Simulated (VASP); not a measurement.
# H18SO8 in VASP: a series of runs, part 2 of 3

VASP 6.6.1. The steps go on from the part before.

## (3) Single point, LDA

INCAR

```
SYSTEM = H18SO8
PREC = Accurate ; ENCUT = 520
EDIFF = 1E-6 ; ISMEAR = -1
SIGMA = 0.05 ; LREAL = Auto
LASPH = .TRUE. ; NELM = 80
ALGO = Normal ; ISIF = 2
LWAVE = .FALSE. ; LCHARG = .TRUE.
GGA = CA ; LELF = .TRUE.
LVHAR = .TRUE. ; NBANDS = 55
```

KPOINTS

```
Automatic mesh
0
G
  1 1 1
  0 0 0
```

POSCAR

```
H18SO8
1.0
    6.6943300000      0.0000000000      0.0000000000
    0.0000000000      6.6943300000      0.0000000000
    0.0000000000      0.0000000000      6.6943300000
O H S
8 18 1
Direct
    0.2501221183      0.3358812607      0.7199674949
    0.6446948388      0.3032566366      0.0410048504
    0.4602701092      0.9177766856      0.2304636909
    0.8752332198      0.8933082176      0.2921128776
    0.1443012221      0.0616193107      1.0195493798
    1.0136936781      0.7423595789      0.8332275224
   -0.0346561941      0.4436590368      0.1231041792
    1.0553259251      0.5890656720      0.4792712639
    0.3219142170      0.2642833562      0.5986110634
    0.1615546291      0.4345767239      0.6531796311
    0.5314646873      0.3330131619     -0.0492506345
    0.6874623749      0.1713091527     -0.0119055977
    0.4631232700      0.8952800355      0.3832347673
    0.3267242577      0.9550470323      0.1664991119
    0.7399545586      0.9441273436      0.2320471205
    0.9612014944      0.9679833531      0.1906389437
    0.1415526274      0.1474830192      0.8963107585
    0.1127073210     -0.0736294745      0.9481904836
    1.0070313235      0.6518501478      0.7056568768
    1.0253752056      0.6457703758      0.9438883354
   -0.1819898332      0.4097348054      0.0696559626
    0.0355674130      0.3161929573      0.1401484540
    1.0308275810      0.7314996422      0.4499778170
    1.0024602910      0.5242197501      0.3552110517
    0.7700098442     -0.0991286656      0.7154412764
    0.4518301309     -0.1135737258      0.8281037834
    0.5699300752     -0.0354030949      0.6658918816
```

Potentials or basis: VASP PAW LDA potentials, release 64 (O, H, S).

Command:

```console
$ cat potpaw_LDA.64/O/POTCAR potpaw_LDA.64/H/POTCAR potpaw_LDA.64/S/POTCAR > POTCAR
$ mpirun -np 1 vasp_gam > vasp.out
```

OUTCAR:

```text
SYSTEM = H18SO8
   PREC = Accurate
   ENCUT = 520
   EDIFF = 1E-6
   ISMEAR = -1
   LREAL = Auto
   LASPH = .TRUE.
   NELM = 80
   ISIF = 2
   GGA = CA

 ion  position               nearest neighbor table
   1  0.250  0.336  0.720-  10 0.99   9 1.06
   2  0.645  0.303  0.041-  11 0.99  12 0.99  21 1.38
   3  0.460  0.918  0.230-  14 1.02  13 1.03
   4  0.875  0.893  0.292-  16 1.02  15 1.05
   5  0.144  0.062  0.020-  17 1.01  18 1.05
   6  0.014  0.742  0.833-  20 0.99  19 1.05
   7  0.965  0.444  0.123-  22 0.98  21 1.07
   8  0.055  0.589  0.479-  23 0.99  24 1.00
   9  0.322  0.264  0.599-   1 1.06
  10  0.162  0.435  0.653-   1 0.99
  11  0.531  0.333  0.951-   2 0.99
  12  0.687  0.171  0.988-   2 0.99
  13  0.463  0.895  0.383-   3 1.03
  14  0.327  0.955  0.166-   3 1.02
  15  0.740  0.944  0.232-   4 1.05
  16  0.961  0.968  0.191-   4 1.02
  17  0.142  0.147  0.896-   5 1.01
  18  0.113  0.926  0.948-   5 1.05
  19  0.007  0.652  0.706-   6 1.05
  20  0.025  0.646  0.944-   6 0.99
  21  0.818  0.410  0.070-   7 1.07   2 1.38
  22  0.036  0.316  0.140-   7 0.98
  23  0.031  0.731  0.450-   8 0.99
  24  0.002  0.524  0.355-   8 1.00
  25  0.770  0.901  0.715-  27 1.44
  26  0.452  0.886  0.828-  27 1.44
  27  0.570  0.965  0.666-  26 1.44  25 1.44

  LATTYP: Found a simple cubic cell.
 ALAT       =     6.6943300000

  Lattice vectors:

 A1 = (   6.6943300000,   0.0000000000,   0.0000000000)
 A2 = (   0.0000000000,   6.6943300000,   0.0000000000)
 A3 = (   0.0000000000,   0.0000000000,   6.6943300000)

Analysis of symmetry for initial positions (statically):
=====================================================================
 Subroutine PRICEL returns:
 Original cell was already a primitive cell.

 Routine SETGRP: Setting up the symmetry group for a
 simple cubic supercell.
[... 165 lines left out ...]
     AMIX_MAG =   1.60;   BMIX_MAG =  1.00
  volume/ion in A,a.u.               =      11.11        74.98
  Fermi-wavevector in a.u.,A,eV,Ry     =   1.017369  1.922549 14.082573  1.035040
  Thomas-Fermi vector in A             =   2.150766
   LORBIT       =      0    0 simple, 1 ext, 2 COOP (PROOUT), +10 PAW based schemes
   GGA     = CA    functional components
   LHFCALC =     F    Hartree Fock is set to
   AEXX    =    0.0000 exact exchange contribution
   IVDW    =     0    specifies the selected vdW correction
   LEPSILON=     F    determine dielectric tensor
   LRPA    =     F    only Hartree local field effects (RPA)
 non-spin polarized calculation
  energy-cutoff  :      520.00
  volume of cell :      300.00
 maximum number of plane-waves:      4061
 NGX is ok and might be reduce to    50
   NGX = 25   NGY = 25   NGZ = 25

 number of electron      72.0000005 magnetization

 Free energy of the ion-electron system (eV)
  ---------------------------------------------------
  ext. energy  EPLUGINS =         0.00000000
  ---------------------------------------------------
  free energy    TOTEN  =      -134.86580173 eV

  energy without entropy =     -134.86580173  energy(sigma->0) =     -134.86580173

 E-fermi :  -2.0622     XC(G=0):  -7.1329

 val. band max:       -3.3406077652   @ k =   0.0000   0.0000   0.0000
 cond. band min:       0.5207752746   @ k =   0.0000   0.0000   0.0000
 fundamental gap:      3.8613830397
 Fermi energy:        -2.0622196241

 k-point     1 :       0.0000    0.0000    0.0000
  band No.  band energies     occupation
      1     -22.8432      2.00000
      2     -22.4026      2.00000
      3     -22.0027      2.00000
      4     -21.5464      2.00000
      5     -21.3936      2.00000
      6     -21.0544      2.00000
[... 40 lines left out ...]
     47       5.5450      0.00000
     48       5.7021      0.00000
 [bands above 48 left out]

------------------------ aborting loop because EDIFF is reached ----------------------------------------

  FORCE on cell =-STRESS in cart. coord.  units (eV):
  Direction    XX          YY          ZZ          XY          YZ          ZX
  --------------------------------------------------------------------------------------
  -------------------------------------------------------------------------------------
  Total       -6.9287832     -3.1711332     -9.1914656      1.6894717      0.6582011     -0.5728652
  in kB      -37.0037897    -16.9357221    -49.0878483      9.0227757      3.5151822     -3.0594381
  external PRESSURE =     -34.3424533 kB  Pullay stress =       0.0000000 kB

 VOLUME and BASIS-vectors are now :
 -----------------------------------------------------------------------------
  energy-cutoff  :      520.00
  volume of cell :      300.00
      direct lattice vectors                 reciprocal lattice vectors
     6.694330000  0.000000000  0.000000000     0.149380147  0.000000000  0.000000000
     0.000000000  6.694330000  0.000000000     0.000000000  0.149380147  0.000000000
     0.000000000  0.000000000  6.694330000     0.000000000  0.000000000  0.149380147

 POSITION                                       TOTAL-FORCE (eV/Angst)
 -----------------------------------------------------------------------------------
      1.67440      2.24850      4.81970         1.248364     -1.893697     -1.660302
      4.31580      2.03010      0.27450        -0.793827     -0.803975     -0.903703
      3.08120      6.14390      1.54280        -0.450208     -0.197112      0.839698
      5.85910      5.98010      1.95550        -0.918358      1.908755     -2.112856
      0.96600      0.41250      0.13087        -0.427760     -1.179242     -0.927046
      0.09167      4.96960      5.57790        -0.092588     -0.498565     -0.964619
[... 19 lines left out ...]
      3.02470      5.93403      5.54360         1.330762      0.386010     -1.132864
      3.81530      6.45733      4.45770         0.514723     -0.330707      1.456051
 -----------------------------------------------------------------------------------
    total drift:                                0.002242      0.005828      0.005837

  FREE ENERGIE OF THE ION-ELECTRON SYSTEM (eV)
  ---------------------------------------------------
  free  energy   TOTEN  =      -134.8658017331 eV

  energy  without entropy=     -134.8658017331  energy(sigma->0) =     -134.86580173
```

OSZICAR:

```text
N       E                     dE             d eps       ncg     rms          rms(c)
DAV:   1     0.541820640001E+03    0.54182E+03   -0.38725E+04   110   0.120E+03
DAV:   2    -0.917804561655E+02   -0.63360E+03   -0.60994E+03   148   0.285E+02
DAV:   3    -0.146654299428E+03   -0.54874E+02   -0.54568E+02   132   0.914E+01
DAV:   4    -0.147555335209E+03   -0.90104E+00   -0.89952E+00   148   0.127E+01
DAV:   5    -0.147568025105E+03   -0.12690E-01   -0.12687E-01   140   0.148E+00    0.221E+01
DAV:   6    -0.135608841429E+03    0.11959E+02   -0.40404E+01   132   0.262E+01    0.894E+00
DAV:   7    -0.135166219338E+03    0.44262E+00   -0.15719E+00   132   0.522E+00    0.560E+00
DAV:   8    -0.134870693263E+03    0.29553E+00   -0.44757E-01   132   0.322E+00    0.733E-01
DAV:   9    -0.134861150688E+03    0.95426E-02   -0.48543E-02   140   0.107E+00    0.312E-01
DAV:  10    -0.134864152752E+03   -0.30021E-02   -0.69726E-03   132   0.367E-01    0.159E-01
DAV:  11    -0.134865280859E+03   -0.11281E-02   -0.72513E-04   132   0.173E-01    0.653E-02
DAV:  12    -0.134865717865E+03   -0.43701E-03   -0.34406E-04   132   0.102E-01    0.282E-02
DAV:  13    -0.134865777510E+03   -0.59645E-04   -0.69728E-05   140   0.432E-02    0.171E-02
DAV:  14    -0.134865797538E+03   -0.20028E-04   -0.18937E-05   124   0.220E-02    0.884E-03
DAV:  15    -0.134865799870E+03   -0.23321E-05   -0.29368E-06   140   0.914E-03    0.552E-03
DAV:  16    -0.134865801539E+03   -0.16693E-05   -0.11797E-06    92   0.590E-03    0.148E-03
DAV:  17    -0.134865801733E+03   -0.19412E-06   -0.24295E-07   108   0.260E-03
   1 F= -.13486580E+03 E0= -.13486580E+03  d E =-.241617E-10
```

stdout:

```text
POSCAR found type information on POSCAR O H S
 POSCAR found :  3 types and      27 ions
 scaLAPACK will be used
 LDA part: xc-table for (Slater(with rela. corr.)+CA(PZ))
 , standard interpolation
 POSCAR, INCAR and KPOINTS ok, starting setup
 FFT: planning ... GRIDC
 FFT: planning ... GRID_SOFT
 FFT: planning ... GRID
 WAVECAR not read
 entering main loop
```

Wall time 66 s (1 thread of Intel Xeon 8259CL, shared host); peak memory 0.26 GiB.

What came out:

```
Free energy   : -134.8658 eV
Pressure      : -3.4 GPa
Largest force : 2.992 eV/Å
```

Forces on the atoms (eV/Å):
```
O    1.248 -1.894 -1.660
O   -0.794 -0.804 -0.904
O   -0.450 -0.197  0.840
O   -0.918  1.909 -2.113
O   -0.428 -1.179 -0.927
O   -0.093 -0.499 -0.965
O   -0.108  0.529 -0.006
O    0.209  0.207  0.802
H   -1.148  1.303  2.257
H    0.165  0.183 -0.419
H   -0.034  0.258  0.122
H   -0.177  0.272  0.194
H   -0.552  0.232 -2.093
H    1.218  0.124  0.917
H    0.781 -1.261  1.391
H    0.014 -0.577  0.997
H    0.602  0.651  0.261
H   -0.142  0.495  0.199
H    0.190  1.011  0.741
H   -0.341 -0.616  0.655
H    1.020  0.025  0.691
H   -0.007 -0.098 -0.357
H   -0.261  0.171 -0.393
H   -0.319 -0.277 -0.655
H   -1.520 -0.024  0.102
H    1.331  0.386 -1.133
S    0.515 -0.331  1.456
```

Stress tensor (GPa, compression positive):
```
-3.70  0.90 -0.31
 0.90 -1.69  0.35
-0.31  0.35 -4.91
```

Levels at points of the mesh, in eV from the Fermi level:
| k point | band 33 | band 34 | band 35 | band 36 | band 37 | band 38 | band 39 | band 40 |
| --- | --- | --- | --- | --- | --- | --- | --- | --- |
| (0.00, 0.00, 0.00) | -1.98 | -1.71 | -1.38 | -1.28 | 2.58 | 4.37 | 4.80 | 5.32 |

Caveat: the k points lie up to 0.94 Å⁻¹ apart.

## (4) Single point, LDA

INCAR

```
SYSTEM = H18SO8
ALGO     = Normal         ! electronic algorithm
EDIFF    = 1E-7           ! SCF threshold, eV
ENCUT    = 520            ! plane-wave cutoff, eV
GGA      = CA             ! functional
ISIF     = 2              ! what is computed and relaxed
ISMEAR   = -1             ! smearing method
LASPH    = .True.         ! aspherical terms in the spheres
LCHARG   = .False.        ! write CHGCAR
LREAL    = Auto         
LWAVE    = .False.        ! write WAVECAR
NBANDS   = 55             ! bands
NELM     = 60             ! most SCF steps
PREC     = Accurate       ! precision mode
SIGMA    = 0.05           ! smearing width, eV
```

KPOINTS

```
k-points
0
Gamma
  1 1 1
  0 0 0
```

POSCAR

```
H18SO8
1.0
    6.6943300000      0.0000000000      0.0000000000
    0.0000000000      6.6943300000      0.0000000000
    0.0000000000      0.0000000000      6.6943300000
O H S
8 18 1
Direct
    0.2594733155      0.3459046686      0.6624710763
    0.6565257464      0.2503611265      0.0091719410
    0.4109447846      1.0266748129      0.2019918349
    0.8684812371      0.8978493740      0.2403078426
    0.1234178775      0.1016083760      0.9302051139
    0.9818607687      0.7321121008      0.7989149026
   -0.0201065678      0.4563414113      0.1086889950
    1.0866509419      0.6145200491      0.4300654434
    0.4017280295      0.3619480964      0.6459048180
    0.1986905336      0.4483943875      0.5658669352
    0.5230993990      0.2939054394      0.0396903051
    0.6387793849      0.2141961929     -0.1303491163
    0.3217050848      1.0366534067      0.3149829781
    0.3036898390      1.0280939243      0.0817258785
    0.7231194160      0.9395114970      0.3020615954
    0.9155957355      1.0027739893      0.1473635151
    0.2088185076      0.1526814483      0.8167658302
    0.0952746578     -0.0403923918      0.9149683389
    1.0030279356      0.6632329150      0.6743766740
    1.0061051666      0.6289800473      0.9011357373
   -0.1631231206      0.3973511912      0.0793208581
    0.0555694147      0.3424091731      0.0638749509
    1.0036852082      0.7320822248      0.4074044751
    1.0633028249      0.5376938394      0.2999553353
    0.7641840184     -0.1965543975      0.7721011662
    0.4891004776     -0.1358761818      0.7807950908
    0.6238861843     -0.0472190645      0.6672960550
```

Potentials or basis: VASP PAW LDA potentials, release 64 (O, H, S).

Command:

```console
$ cat potpaw_LDA.64/O/POTCAR potpaw_LDA.64/H/POTCAR potpaw_LDA.64/S/POTCAR > POTCAR
$ mpirun -np 1 vasp_gam > vasp.out
```

OUTCAR:

```text
SYSTEM = H18SO8
   EDIFF = 1E-7
   ENCUT = 520
   GGA = CA
   ISIF = 2
   ISMEAR = -1
   LASPH = .True.
   LREAL = Auto
   NELM = 60
   PREC = Accurate

 ion  position               nearest neighbor table
   1  0.259  0.346  0.662-   9 0.96  10 1.03
   2  0.657  0.250  0.009-  11 0.96  12 0.97
   3  0.411  0.027  0.202-  13 0.97  14 1.08
   4  0.868  0.898  0.240-  16 0.99  15 1.09
   5  0.123  0.102  0.930-  18 0.97  17 1.01
   6  0.982  0.732  0.799-  19 0.96  20 0.99
   7  0.980  0.456  0.109-  22 0.96  21 1.05
   8  0.087  0.615  0.430-  23 0.98  24 1.02
   9  0.402  0.362  0.646-   1 0.96
  10  0.199  0.448  0.566-   1 1.03
  11  0.523  0.294  0.040-   2 0.96
  12  0.639  0.214  0.870-   2 0.97
  13  0.322  0.037  0.315-   3 0.97
  14  0.304  0.028  0.082-   3 1.08
[... 10 lines left out ...]
  25  0.764  0.803  0.772-  27 1.54
  26  0.489  0.864  0.781-  27 1.32
  27  0.624  0.953  0.667-  26 1.32  25 1.54

  LATTYP: Found a simple cubic cell.
 ALAT       =     6.6943300000

  Lattice vectors:

 A1 = (   6.6943300000,   0.0000000000,   0.0000000000)
 A2 = (   0.0000000000,   6.6943300000,   0.0000000000)
[... 208 lines left out ...]

 k-point     1 :       0.0000    0.0000    0.0000
  band No.  band energies     occupation
      1     -22.8863      2.00000
      2     -22.4794      2.00000
      3     -22.3461      2.00000
      4     -22.0434      2.00000
      5     -21.9273      2.00000
      6     -21.3217      2.00000
[... 40 lines left out ...]
     47       5.7947      0.00000
     48       6.0817      0.00000
 [bands above 48 left out]

------------------------ aborting loop because EDIFF is reached ----------------------------------------

  FORCE on cell =-STRESS in cart. coord.  units (eV):
  Direction    XX          YY          ZZ          XY          YZ          ZX
  --------------------------------------------------------------------------------------
  -------------------------------------------------------------------------------------
  Total       -3.0595215     -1.0505475      0.2132558      0.6361313      2.6892048     -2.6027097
  in kB      -16.3396494     -5.6105436      1.1389118      3.3973162     14.3619402    -13.9000054
  external PRESSURE =      -6.9370937 kB  Pullay stress =       0.0000000 kB

 VOLUME and BASIS-vectors are now :
 -----------------------------------------------------------------------------
  energy-cutoff  :      520.00
  volume of cell :      300.00
      direct lattice vectors                 reciprocal lattice vectors
     6.694330000  0.000000000  0.000000000     0.149380147  0.000000000  0.000000000
     0.000000000  6.694330000  0.000000000     0.000000000  0.149380147  0.000000000
     0.000000000  0.000000000  6.694330000     0.000000000  0.000000000  0.149380147

 POSITION                                       TOTAL-FORCE (eV/Angst)
 -----------------------------------------------------------------------------------
      1.73700      2.31560      4.43480        -0.321129      0.242081     -0.327025
      4.39500      1.67600      0.06140         0.941476      1.167242      0.288684
      2.75100      0.17857      1.35220        -1.476550     -0.018704     -1.889534
      5.81390      6.01050      1.60870        -2.343656      0.643702      1.363837
      0.82620      0.68020      6.22710         0.795362      0.410503      0.610229
      6.57290      4.90100      5.34820        -0.337511      0.678902      1.377220
[... 19 lines left out ...]
      3.27420      5.78473      5.22690        -1.022537     -0.148530      0.323880
      4.17650      6.37823      4.46710         1.017626     -0.822826      0.150108
 -----------------------------------------------------------------------------------
    total drift:                                0.001482     -0.000248      0.004244

  FREE ENERGIE OF THE ION-ELECTRON SYSTEM (eV)
  ---------------------------------------------------
  free  energy   TOTEN  =      -134.8495135130 eV

  energy  without entropy=     -134.8495135130  energy(sigma->0) =     -134.84951351
```

OSZICAR:

```text
N       E                     dE             d eps       ncg     rms          rms(c)
DAV:   1     0.563000714959E+03    0.56300E+03   -0.38669E+04   110   0.120E+03
DAV:   2    -0.858132188385E+02   -0.64881E+03   -0.62355E+03   140   0.292E+02
DAV:   3    -0.147193843268E+03   -0.61381E+02   -0.60996E+02   132   0.963E+01
DAV:   4    -0.148192231214E+03   -0.99839E+00   -0.99656E+00   140   0.136E+01
DAV:   5    -0.148209487270E+03   -0.17256E-01   -0.17253E-01   140   0.169E+00    0.229E+01
DAV:   6    -0.135641010043E+03    0.12568E+02   -0.41177E+01   132   0.265E+01    0.890E+00
DAV:   7    -0.135171759994E+03    0.46925E+00   -0.20394E+00   124   0.532E+00    0.605E+00
DAV:   8    -0.134861618504E+03    0.31014E+00   -0.51205E-01   140   0.350E+00    0.106E+00
DAV:   9    -0.134842753150E+03    0.18865E-01   -0.67875E-02   140   0.129E+00    0.402E-01
DAV:  10    -0.134846647449E+03   -0.38943E-02   -0.16850E-02   132   0.544E-01    0.202E-01
DAV:  11    -0.134847747884E+03   -0.11004E-02   -0.18247E-03   140   0.270E-01    0.104E-01
DAV:  12    -0.134849038381E+03   -0.12905E-02   -0.76313E-04   124   0.133E-01    0.466E-02
DAV:  13    -0.134849444163E+03   -0.40578E-03   -0.30607E-04   132   0.971E-02    0.320E-02
DAV:  14    -0.134849496007E+03   -0.51844E-04   -0.60025E-05   132   0.372E-02    0.148E-02
DAV:  15    -0.134849511114E+03   -0.15107E-04   -0.32465E-05   132   0.278E-02    0.842E-03
DAV:  16    -0.134849512854E+03   -0.17393E-05   -0.61525E-06   132   0.164E-02    0.372E-03
DAV:  17    -0.134849513475E+03   -0.62133E-06   -0.22376E-06   148   0.659E-03    0.226E-03
DAV:  18    -0.134849513513E+03   -0.38132E-07   -0.30767E-07   116   0.313E-03
   1 F= -.13484951E+03 E0= -.13484951E+03  d E =-.578131E-10
```

Run time: 64 s. Hardware: 1 thread of Intel Xeon 8259CL, shared host; peak memory 0.26 GiB.

Results:

- Free energy: -134.8495 eV
- Pressure: -0.7 GPa
- Largest force: 3.258 eV/Å

Forces on the atoms (eV/Å):
```
O   -0.321  0.242 -0.327
O    0.941  1.167  0.289
O   -1.477 -0.019 -1.890
O   -2.344  0.644  1.364
O    0.795  0.411  0.610
O   -0.338  0.679  1.377
O   -1.464  0.110 -0.684
O    0.660 -0.894  0.594
H    0.641  0.005 -0.128
H   -0.098 -0.230  0.470
H   -0.786  0.036  1.065
H    0.627 -0.901 -1.053
H   -0.222 -0.115  0.697
H    1.578  0.345  1.754
H    2.740 -0.598 -1.658
H   -0.651 -0.097  0.475
H   -0.767  0.281 -0.167
H   -0.498 -0.811 -0.938
H    0.534 -0.604 -1.684
H   -0.219 -0.526  1.012
H    0.598  0.425  0.222
H    0.926 -1.119 -0.505
H   -0.379  1.065 -0.647
H   -0.473  0.078  0.152
H    0.002  1.396 -0.875
H   -1.023 -0.149  0.324
S    1.018 -0.823  0.150
```

Levels at points of the mesh, in eV from the Fermi level:
```csv
k point,band 32,band 33,band 34,band 35,band 36,band 37,band 38,band 39,band 40,band 41
"(0.00, 0.00, 0.00)",-2.51,-2.34,-2.17,-1.79,-1.23,2.27,4.32,4.91,5.37,5.70
```

Caveat: the k points lie up to 0.94 Å⁻¹ apart.

(Continued in part 3 of 3.)
